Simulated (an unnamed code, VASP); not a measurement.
One calculation of Yb, two programs

```
CELL_PARAMETERS angstrom
0.00000 2.63338 2.74310
2.63338 0.00000 2.74310
2.63338 2.63338 0.00000
ATOMIC_POSITIONS crystal
Yb 0.00000 0.00000 0.00000
```

Alike in both runs: functional PBE; k mesh 7 × 7 × 7; occupations fermi-dirac, width 0.05 eV; collinear spin.

|  | VASP | unnamed code |
| --- | --- | --- |
| version | VASP 6.6.1 | unnamed code |
| potentials or method | VASP PAW PBE potentials, release 64 (Yb) | unnamed-code PAW |
| plane-wave cutoff (eV) | 520 | 420 |
| valence electrons in the cell | 24 | 24 |
| task | single point | band structure |

|  | VASP | unnamed code | unnamed code less VASP |
| --- | --- | --- | --- |
| gap on the k mesh at the Fermi level (eV) | none | none | - |
| pressure (GPa) | -2.1 | -1.1 | +0.91 |
| traceless stress, the component that is largest in VASP (GPa) | -0.21 | -0.22 | -0.010 |
| net moment per atom (μB) | 0.00 | 0.00 | -0.001 |

A gap of «none» marks a metal or a gap that the smearing closes.

Neither program's run includes spin-orbit coupling.

Run times:

|  | VASP | unnamed code |
| --- | --- | --- |
| wall time | not given | 7.1 s |
| run on | 1 core | 2 threads |
| processor | Intel Xeon 6975P-C (Granite Rapids) | Arm Neoverse V1 |
| launch command | `mpirun -np 1 vasp_std > vasp.out` | `dft run input.yaml --threads 2 --pin off --max-ram 5632MiB --backend cpu --events-out ev --progress --plain --runs-dir out` |

Each run was timed once on a shared host, so it is rough. A run may also have computed things that aren't shown. The unnamed code was a development build. These times show the scale of the cost.
